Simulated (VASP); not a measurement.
A run of VASP 6.6.1 is set up as follows.

INCAR

```
SYSTEM = Cr
ALGO = Normal
EDIFF = 1E-7
ENCUT = 520
GGA = PS
ISIF = 2
ISMEAR = 0
LASPH = .True.
LCHARG = .False.
LREAL = .False.
LWAVE = .False.
NBANDS = 12
NELM = 60
PREC = Accurate
SIGMA = 0.1
```

KPOINTS

```
k-points
0
Gamma
  28 28 28
  0 0 0
```

The input POSCAR:

```
Cr
1.0
   -1.4071590868      1.4071590868      1.4071590868
    1.4071590868     -1.4071590868      1.4071590868
    1.4071590868      1.4071590868     -1.4071590868
Cr
1
Direct
    0.0000000000      0.0000000000      0.0000000000
```

Potentials or basis: VASP PAW PBE potentials, release 64 (Cr_pv).

Launch:

```sh
$ cat potpaw_PBE.64/Cr_pv/POTCAR > POTCAR
$ mpirun -np 1 vasp_std > vasp.out
```

Task: Predict the pressure.

Result: -0.6 GPa.

Task: What does it give for the band gap on the k mesh?

Result: Zero (bands 6 and 7 overlap by 3.55 eV).

Caveat: an empty level that is flat over the whole mesh can mark a ghost state of the potentials, or a narrow d or f band; the PAW data sets were made with another functional, which shifts forces and pressure a little; the run has no spin polarisation. Spin polarisation is off, so any magnetic state and its effect on volume and gap are missing.

Time and hardware: a run of the PBEsol single point behind this took 35 s of wall time on one MPI rank of Intel Xeon 6975P-C (Granite Rapids). The machine was shared, so the time is rough.
